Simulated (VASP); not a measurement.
Crystal: P.

```
CELL_PARAMETERS angstrom
1.64774 -5.46504 0.00000
1.64774 5.46504 0.00000
0.00000 0.00000 4.54364
ATOMIC_POSITIONS crystal
P 0.90414 0.09586 0.58882
P 0.09586 0.90414 0.41118
P 0.59586 0.40414 0.08882
P 0.40414 0.59586 0.91118
```

Program: VASP 6.6.1. Alike in all runs: task single point; potentials or basis VASP PAW PBE potentials, release 64 (P); no spin polarisation; cell as given.

Problem. Order these runs on this cell by their band gap on the k mesh, lowest first.
A. level PBE; k mesh 5 × 5 × 4; cutoff (eV) 500; smearing fermi-dirac 0.02 eV
B. level revPBE; k mesh 8 × 8 × 6; cutoff (eV) 520; smearing fermi-dirac 0.05 eV
C. level PBE; k mesh 3 × 3 × 2; cutoff (eV) 520; smearing fermi-dirac 0.05 eV

Solution. B (0.16 eV), A (0.45 eV), C (0.67 eV).

Caveats: some runs use coarse meshes.

A k mesh can miss the band edges, odd and even meshes differently.

Timing: 3 timed runs behind this (inputs of 4 atoms) took 13 s to 1.7 min of wall time each, on one MPI rank of AMD EPYC 7R13 (Zen 3) or Intel Xeon Platinum 8375C (Ice Lake). The hosts were shared with other jobs, which can slow a run.
